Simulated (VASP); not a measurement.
# Ge (Fd-3m) in VASP: a series of runs

Ge is run at these levels: PBEsol, LDA, PBE; tasks: single point.

Program: VASP 6.6.1. These are calculated values, not measurements. Logs are shortened: lines on timing, memory, paths and dates and some standing lists are left out, and cuts for length are marked.

**The experiment to reproduce.**

From “Temperature-dependent photoluminescence in Ge: experiment and theory”, 2020, arxiv:2003.00143, for a bulk crystal of Ge at 0 K: band gap 0.744 eV (indirect).

How close the calculation comes is told below.

**1. The cell of the first run**

Symmetry: Fd-3m, No. 227, cubic system. Conventional cell: a = 5.658 Å, b = 5.658 Å, c = 5.658 Å, α = 90.00°, β = 90.00°, γ = 90.00°. Within 3.2 Å of Ge (site symmetry -43m) lie 4 Ge at 2.45 Å.

**2. Single point, PBEsol**

The input, INCAR:

```
PREC = Accurate
ENCUT = 520
EDIFF = 1E-7
ISMEAR = -1
SIGMA = 0.05
LREAL = False
LASPH = True
NELM = 60
ALGO = Normal
ISIF = 2
LWAVE = False
LCHARG = False
GGA = PS
NBANDS = 21
```

The input, KPOINTS:

```
regular mesh
0
Gamma
  8 8 8
```

The input, POSCAR:

```
Ge
1.0
    0.0000000000      2.8289100000      2.8289100000
    2.8289100000      0.0000000000      2.8289100000
    2.8289100000      2.8289100000      0.0000000000
Ge
2
Direct
    0.7500000000      0.7500000000      0.7500000000
    0.5000000000      0.5000000000      0.5000000000
```

Potentials or basis: VASP PAW PBE potentials, release 64 (Ge_d).

Run with:

```console
$ cat potpaw_PBE.64/Ge_d/POTCAR > POTCAR
$ mpirun -np 1 vasp_std > vasp.out
```

OUTCAR:

```text
PREC = Accurate
   ENCUT = 520
   EDIFF = 1E-7
   ISMEAR = -1
   LREAL = False
   LASPH = True
   NELM = 60
   ISIF = 2
   GGA = PS

 ion  position               nearest neighbor table
   1  0.750  0.750  0.750-   2 2.45   2 2.45   2 2.45   2 2.45
   2  0.500  0.500  0.500-   1 2.45   1 2.45   1 2.45   1 2.45

  LATTYP: Found a face centered cubic cell.
 ALAT       =     5.6578200000

  Lattice vectors:

 A1 = (   0.0000000000,   2.8289100000,   2.8289100000)
 A2 = (   2.8289100000,   0.0000000000,   2.8289100000)
 A3 = (   2.8289100000,   2.8289100000,   0.0000000000)

Analysis of symmetry for initial positions (statically):
=====================================================================
 Subroutine PRICEL returns:
 Original cell was already a primitive cell.

 Routine SETGRP: Setting up the symmetry group for a
 face centered cubic supercell.

 Subroutine GETGRP returns: Found 48 space group operations
 (whereof 24 operations were pure point group operations)
 out of a pool of 48 trial point group operations.

The static configuration has the point symmetry T_d .
 The point group associated with its full space group is O_h .

Analysis of symmetry for dynamics (positions and initial velocities):
=====================================================================
 Subroutine PRICEL returns:
 Original cell was already a primitive cell.

 Routine SETGRP: Setting up the symmetry group for a
 face centered cubic supercell.

 Subroutine GETGRP returns: Found 48 space group operations
 (whereof 24 operations were pure point group operations)
 out of a pool of 48 trial point group operations.

The dynamic configuration has the point symmetry T_d .
 The point group associated with its full space group is O_h .

 Subroutine INISYM returns: Found 48 space group operations
 (whereof 24 operations are pure point group operations),
 and found     1 'primitive' translations

----------------------------------------------------------------------------------------

                                     Primitive cell

  volume of cell :      45.2780

  direct lattice vectors                    reciprocal lattice vectors
     0.000000000  2.828910000  2.828910000    -0.176746521  0.176746521  0.176746521
     2.828910000  0.000000000  2.828910000     0.176746521 -0.176746521  0.176746521
     2.828910000  2.828910000  0.000000000     0.176746521  0.176746521 -0.176746521

  length of vectors
     4.000682889  4.000682889  4.000682889     0.306133954  0.306133954  0.306133954

  position of ions in fractional coordinates (direct lattice)
     0.750000000  0.750000000  0.750000000
     0.500000000  0.500000000  0.500000000

  ion indices of the primitive-cell ions
   primitive index   ion index
                 1           1
                 2           2

----------------------------------------------------------------------------------------

 KPOINTS: regular mesh

Automatic generation of k-mesh.
 Grid dimensions read from file:
 generate k-points for:    8    8    8

 Generating k-lattice:

  Cartesian coordinates                     Fractional coordinates (reciprocal lattice)
    -0.022093315  0.022093315  0.022093315     0.125000000  0.000000000  0.000000000
     0.022093315 -0.022093315  0.022093315     0.000000000  0.125000000  0.000000000
     0.022093315  0.022093315 -0.022093315     0.000000000  0.000000000  0.125000000

  Length of vectors
     0.038266744  0.038266744  0.038266744

  Shift w.r.t. Gamma in fractional coordinates (k-lattice)
     0.000000000  0.000000000  0.000000000

 Subroutine IBZKPT returns following result:
 ===========================================

 Found     29 irreducible k-points:

 Following reciprocal coordinates:
            Coordinates               Weight
  0.000000  0.000000  0.000000      1.000000
  0.125000  0.000000  0.000000      8.000000
  0.250000  0.000000  0.000000      8.000000
  0.375000  0.000000  0.000000      8.000000
  0.500000  0.000000  0.000000      4.000000
  0.125000  0.125000  0.000000      6.000000
[... 16 lines left out ...]
  0.500000  0.250000  0.125000     48.000000
 -0.375000  0.250000  0.125000     24.000000
 [... further k-points ...]
   k-points           NKPTS =     29   k-points in BZ     NKDIM =     29   number of bands    NBANDS=     21
   number of dos      NEDOS =    301   number of ions     NIONS =      2
   total plane-waves  NPLWV =  27000
   dimension x,y,z NGX =    30 NGY =   30 NGZ =   30
   dimension x,y,z NGXF=    60 NGYF=   60 NGZF=   60
   ions per type =               2
   NGX,Y,Z   is equivalent  to a cutoff of  12.47, 12.47, 12.47 a.u.
   NGXF,Y,Z  is equivalent  to a cutoff of  24.93, 24.93, 24.93 a.u.
 SYSTEM =  unknown system
   PREC   = accura    normal or accurate (medium, high low for compatibility)
   ISTART =      0    job   : 0-new  1-cont  2-samecut
   ICHARG =      2    charge: 1-file 2-atom 10-const
   ISPIN  =      1    spin polarized calculation?
   LNONCOLLINEAR =      F non collinear calculations
   LSORBIT =      F    spin-orbit coupling
   LASPH  =      T    aspherical Exc in radial PAW
   ENCUT  =  520.0 eV  38.22 Ry    6.18 a.u.   7.44  7.44  7.44*2*pi/ulx,y,z
   NELM   =     60;   NELMIN=  2; NELMDL= -5     # of ELM steps
   EDIFF  = 0.1E-06   stopping-criterion for ELM
   LREAL  =      F    real-space projection
   EDIFFG = 0.1E-05   stopping-criterion for IOM
   NSW    =      0    number of steps for IOM
   IBRION =     -1    ionic relax: 0-MD 1-quasi-New 2-CG
   NFREE  =      0    steps in history (QN), initial steepest desc. (CG)
   ISIF   =      2    stress and relaxation
   ISYM   =      2    0-nonsym 1-usesym 2-fastsym
   POTIM  = 0.5000    time-step for ionic-motion
   TEBEG  =    0.0;   TEEND  =   0.0 temperature during run
   PSTRESS=    0.0 pullay stress
   NELECT =      28.0000    total number of electrons
   NUPDOWN=      -1.0000    fix difference up-down
   EMIN   =  10.00;   EMAX   =-10.00  energy-range for DOS
   EFERMI =   0.00;   METHOD = LEGACY
   ISMEAR =    -1;   SIGMA  =   0.05  broadening in eV -4-tet -1-fermi 0-gaus
   EFERMI_NEDOS =   21; number of points for ismear=-14 and -15
   IALGO  =     38    algorithm
   IMIX   =      4    mixing-type and parameters
     AMIX     =   0.40;   BMIX     =  1.00
     AMIX_MAG =   1.60;   BMIX_MAG =  1.00
  volume/ion in A,a.u.               =      22.64       152.78
  Fermi-wavevector in a.u.,A,eV,Ry     =   1.394756  2.635708 26.468033  1.945346
  Thomas-Fermi vector in A             =   2.518275
   LORBIT       =      0    0 simple, 1 ext, 2 COOP (PROOUT), +10 PAW based schemes
   GGA     = PS    functional components
   LHFCALC =     F    Hartree Fock is set to
   AEXX    =    0.0000 exact exchange contribution
   IVDW    =     0    specifies the selected vdW correction
   LEPSILON=     F    determine dielectric tensor
   LRPA    =     F    only Hartree local field effects (RPA)
 non-spin polarized calculation
  energy-cutoff  :      520.00
  volume of cell :       45.28
 maximum number of plane-waves:      1243
 NGX is ok and might be reduce to    30
   NGX = 15   NGY = 15   NGZ = 15

 number of electron      28.0000022 magnetization

 Free energy of the ion-electron system (eV)
  ---------------------------------------------------
  ext. energy  EPLUGINS =         0.00000000
  ---------------------------------------------------
  free energy    TOTEN  =        -9.86282592 eV

  energy without entropy =       -9.86190774  energy(sigma->0) =       -9.86236683

 E-fermi :   4.8855     XC(G=0): -10.1273

 val. band max:        4.8635557965   @ k =   0.0000   0.0000   0.0000
 cond. band min:       4.9857633438   @ k =   0.5000   0.0000   0.0000
 fundamental gap:      0.1222075473
 Fermi energy:         4.8854835914

 k-point     1 :       0.0000    0.0000    0.0000
  band No.  band energies     occupation
      1     -19.8990      2.00000
      2     -19.8990      2.00000
      3     -19.8990      2.00000
      4     -19.8625      2.00000
      5     -19.8625      2.00000
      6     -19.6503      2.00000
[... 13 lines left out ...]
     20      14.3430      0.00000
     21      14.3430      0.00000

 k-point     2 :       0.1250    0.0000    0.0000
  band No.  band energies     occupation
      1     -19.9072      2.00000
      2     -19.9072      2.00000
      3     -19.8965      2.00000
      4     -19.8510      2.00000
      5     -19.8510      2.00000
      6     -19.6623      2.00000
[... 13 lines left out ...]
     20      13.4009      0.00000
     21      13.4009      0.00000

 k-point     3 :       0.2500    0.0000    0.0000
  band No.  band energies     occupation
      1     -19.9173      2.00000
      2     -19.9173      2.00000
      3     -19.8903      2.00000
      4     -19.8337      2.00000
      5     -19.8337      2.00000
      6     -19.6761      2.00000
[... 13 lines left out ...]
     20      13.1453      0.00000
     21      13.1453      0.00000

 k-point     4 :       0.3750    0.0000    0.0000
  band No.  band energies     occupation
      1     -19.9224      2.00000
      2     -19.9224      2.00000
      3     -19.8839      2.00000
      4     -19.8232      2.00000
      5     -19.8232      2.00000
      6     -19.6833      2.00000
[... 13 lines left out ...]
     20      14.3259      0.00000
     21      14.3259      0.00000

 k-point     5 :       0.5000    0.0000    0.0000
  band No.  band energies     occupation
      1     -19.9236      2.00000
      2     -19.9236      2.00000
      3     -19.8812      2.00000
      4     -19.8203      2.00000
      5     -19.8203      2.00000
      6     -19.6849      2.00000
[... 13 lines left out ...]
     20      15.8855      0.00000
     21      16.0278      0.00000
[... 382 lines left out ...]
     20      16.3757      0.00000
     21      17.6520      0.00000

 k-point    22 :       0.3750    0.2500    0.1250
  band No.  band energies     occupation
      1     -19.9278      2.00000
      2     -19.9253      2.00000
      3     -19.8821      2.00000
      4     -19.8260      2.00000
      5     -19.7973      2.00000
      6     -19.7274      2.00000
[... 13 lines left out ...]
     20      14.8613      0.00000
     21      15.1983      0.00000

 k-point    23 :       0.5000    0.2500    0.1250
  band No.  band energies     occupation
      1     -19.9398      2.00000
      2     -19.9318      2.00000
      3     -19.8602      2.00000
      4     -19.8110      2.00000
      5     -19.7845      2.00000
      6     -19.7361      2.00000
[... 13 lines left out ...]
     20      14.4359      0.00000
     21      16.2803      0.00000

 k-point    24 :      -0.3750    0.2500    0.1250
  band No.  band energies     occupation
      1     -19.9450      2.00000
      2     -19.9332      2.00000
      3     -19.8503      2.00000
      4     -19.7999      2.00000
      5     -19.7860      2.00000
      6     -19.7310      2.00000
[... 13 lines left out ...]
     20      15.6997      0.00000
     21      16.2631      0.00000

 [... further k-points ...]

------------------------ aborting loop because EDIFF is reached ----------------------------------------

  FORCE on cell =-STRESS in cart. coord.  units (eV):
  Direction    XX          YY          ZZ          XY          YZ          ZX
  --------------------------------------------------------------------------------------
  -------------------------------------------------------------------------------------
  Total        0.1545126      0.1545126      0.1545126      0.0000000      0.0000000      0.0000000
  in kB        5.4674775      5.4674775      5.4674775      0.0000000      0.0000000      0.0000000
  external PRESSURE =       5.4674775 kB  Pullay stress =       0.0000000 kB

 VOLUME and BASIS-vectors are now :
 -----------------------------------------------------------------------------
  energy-cutoff  :      520.00
  volume of cell :       45.28
      direct lattice vectors                 reciprocal lattice vectors
     0.000000000  2.828910000  2.828910000    -0.176746521  0.176746521  0.176746521
     2.828910000  0.000000000  2.828910000     0.176746521 -0.176746521  0.176746521
     2.828910000  2.828910000  0.000000000     0.176746521  0.176746521 -0.176746521

 POSITION                                       TOTAL-FORCE (eV/Angst)
 -----------------------------------------------------------------------------------
      4.24336      4.24336      4.24336        -0.000000     -0.000000     -0.000000
      2.82891      2.82891      2.82891         0.000000      0.000000      0.000000
 -----------------------------------------------------------------------------------
    total drift:                                0.000000     -0.000000     -0.000000

  FREE ENERGIE OF THE ION-ELECTRON SYSTEM (eV)
  ---------------------------------------------------
  free  energy   TOTEN  =        -9.8628259235 eV

  energy  without entropy=       -9.8619077388  energy(sigma->0) =       -9.86236683
```

It took 27 s on 1 thread of Intel Xeon Platinum 8375C at 2.90GHz (Ice Lake), shared host; peak memory 0.17 GiB.

Results:

```yaml
Free_energy: -9.8628 eV
Pressure: 0.5 GPa
Band_gap_on_the_k_mesh: zero (filled and empty bands touch)
```

Levels at points of the mesh, in eV from the Fermi level:
| k point | band 12 | band 13 | band 14 | band 15 | band 16 | band 17 |
| --- | --- | --- | --- | --- | --- | --- |
| (0.00, 0.00, 0.00) | -0.03 | -0.02 | -0.02 | -0.02 | 2.51 | 2.51 |
| (0.50, 0.00, 0.00) | -7.65 | -1.43 | -1.43 | 0.10 | 3.69 | 3.69 |
| (0.50, 0.50, 0.00) | -8.92 | -3.11 | -3.11 | 0.64 | 0.64 | 9.47 |

Caveat: the PAW data sets were made with another functional, which shifts forces and pressure a little.

**3. Single point, LDA**

The input, INCAR:

```
SYSTEM = Ge
  PREC = Accurate
  ENCUT = 520
  EDIFF = 1E-6
  ISMEAR = -1
  SIGMA = 0.05
  LREAL = .False.
  LASPH = .True.
  NELM = 100
  ALGO = Normal
  ISIF = 2
  LWAVE = .False.
  LCHARG = .False.
  NBANDS = 21
```

The input, KPOINTS:

```
regular mesh
0
Gamma
  5 5 5
  0 0 0
```

POSCAR is that of step 2.

Potentials or basis: VASP PAW LDA potentials, release 64 (Ge_d).

Run with:

```console
$ cat potpaw_LDA.64/Ge_d/POTCAR > POTCAR
$ mpirun -np 1 vasp_std > vasp.out
```

Run time: 6.5 s. Hardware: 1 thread of Intel Xeon Platinum 8488C (Sapphire Rapids), shared host; peak memory 0.14 GiB.

It converged, with:

```
Free energy            : -10.2835 eV
Pressure               : -0.8 GPa
Band gap on the k mesh : zero (filled and empty bands touch)
```

Levels at points of the mesh, in eV from the Fermi level:
| k point | band 12 | band 13 | band 14 | band 15 | band 16 | band 17 |
| --- | --- | --- | --- | --- | --- | --- |
| (0.00, 0.00, 0.00) | -0.15 | 0.00 | 0.00 | 0.00 | 2.51 | 2.51 |

Caveat: the k points lie up to 0.38 Å⁻¹ apart.

**4. Single point, PBE**

The input, INCAR:

```
ALGO     = Normal         # electronic algorithm
EDIFF    = 1E-7           # SCF threshold, eV
ENCUT    = 520            # plane-wave cutoff, eV
GGA      = PE             # functional
ISIF     = 2              # what is computed and relaxed
ISMEAR   = -1             # smearing method
LASPH    = True           # aspherical terms in the spheres
LCHARG   = True           # write CHGCAR
LELF     = True           # ELF
LREAL    = False          # projectors in reciprocal space
LVHAR    = True         
LWAVE    = False          # write WAVECAR
NBANDS   = 21             # bands
NELM     = 60             # most SCF steps
PREC     = Accurate       # precision mode
SIGMA    = 0.05           # smearing width, eV
```

The input, KPOINTS:

```
k-points
0
Gamma
  5 5 5
```

POSCAR is that of step 3.

Potentials or basis: VASP PAW PBE potentials, release 64 (Ge_d).

Run with:

```console
$ cat potpaw_PBE.64/Ge_d/POTCAR > POTCAR
$ mpirun -np 1 vasp_std > vasp.out
```

It took 9.6 s on 1 thread of Intel Xeon Platinum 8488C (Sapphire Rapids), shared host; peak memory 0.16 GiB.

Results (log left out):

```yaml
Free_energy: -8.9086 eV
Pressure: 3.7 GPa
```

Levels at points of the mesh, in eV from the Fermi level:
| k point | band 11 | band 12 | band 13 | band 14 | band 15 | band 16 | band 17 | band 18 |
| --- | --- | --- | --- | --- | --- | --- | --- | --- |
| (0.00, 0.00, 0.00) | -12.83 | -0.06 | -0.06 | -0.06 | -0.02 | 2.49 | 2.49 | 2.49 |

Caveat: the k points lie up to 0.38 Å⁻¹ apart.

**5. The runs side by side**

```tsv
level	potentials or basis	k mesh	gap on the mesh (eV)	pressure (GPa)
PBEsol	VASP PAW PBE potentials, release 64 (Ge_d)	8 × 8 × 8	none	0.5
LDA	VASP PAW LDA potentials, release 64 (Ge_d)	5 × 5 × 5	none	-0.8
PBE	VASP PAW PBE potentials, release 64 (Ge_d)	5 × 5 × 5	-	3.7
```

Alike in all rows: task single point; no spin polarisation; cell as given; cutoff (eV) 520; smearing fermi-dirac 0.05 eV.

Caveats: some runs use coarse meshes; the PAW data sets were made with another functional, which shifts forces and pressure a little (some runs).

Absolute energies hang on the potentials; compare differences alone.

**6. Comparison with measurements**

Step 2. Against the measured gap of Ge, 0.744 eV (indirect; 0 K; “Temperature-dependent photoluminescence in Ge: experiment and theory”, 2020, arxiv:2003.00143), the calculated 0.00 eV is off by -0.74 eV. 3 values of this kind are on record (0.666 to 0.807 eV); this one was drawn at random among those near their median. Spin-orbit coupling on Ge is left out. The value is that of PBEsol on a finite k mesh, which can miss the band edges, without temperature or zero-point motion. Semilocal functionals fall short of measured gaps as a rule.
